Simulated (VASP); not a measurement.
## Cu2O: single point with PBE

Cu2O:

```
Cu O
1.0
     4.38421    0.00000    0.00000
     0.00000    4.27675    0.00000
     0.00000    0.00000    4.27675
Cu O
4 2
Direct
  0.25000 0.25000 0.25000
  0.25000 0.75000 0.75000
  0.75000 0.75000 0.25000
  0.75000 0.25000 0.75000
  0.00000 0.00000 0.00000
  0.50000 0.50000 0.50000
```

This cell differs from its parent crystal: uniaxial strain along a: +2.0 %.

```yaml
Program: VASP 6.6.1
Task: single point
Functional: PBE
Potentials_or_basis: VASP PAW PBE potentials, release 64 (Cu, O)
Cutoff: 600 eV
k_mesh: 8 × 8 × 8
Occupations: gaussian, width 0.02 eV
Spin: no spin polarisation
Dipole_correction: no
Further_INCAR_settings: ALGO = Normal; EDIFF = 1e-06; NBANDS = 37
```

The pressure is -0.5 GPa and the band gap on the k mesh is 0.44 eV.

Stress tensor (GPa, compression positive):
```
-0.78  0.00  0.00
 0.00 -0.33  0.00
 0.00  0.00 -0.33
```

Levels at points of the mesh, in eV from the valence-band top:
```csv
k point,band 25,band 26,band 27,band 28,band 29,band 30,band 31,band 32
"(0.00, 0.00, 0.00)",-1.50,-0.06,0.00,0.00,0.44,1.25,1.47,7.48
"(0.50, 0.00, 0.00)",-1.16,-1.16,-0.37,-0.37,2.15,2.15,4.25,4.25
"(0.00, 0.50, 0.00)",-1.15,-1.15,-0.40,-0.40,2.17,2.17,4.24,4.24
"(0.50, 0.50, 0.00)",-1.17,-1.17,-0.65,-0.65,1.89,1.89,3.76,3.76
"(0.00, 0.50, 0.50)",-1.17,-1.17,-0.62,-0.62,1.88,1.88,3.79,3.79
"(0.50, 0.50, 0.50)",-0.98,-0.57,-0.57,-0.55,2.40,2.55,2.55,4.72
```

Wall time 7.3 min on 1 thread of Oxide Virtual Turin-like Processor (shared host), peak memory 0.31 GiB.

Caveat: the cell differs from its parent crystal (uniaxial strain along a: +2.0 %); semilocal functionals underestimate gaps, and a narrow one can read as zero. A k mesh can miss the band edges.
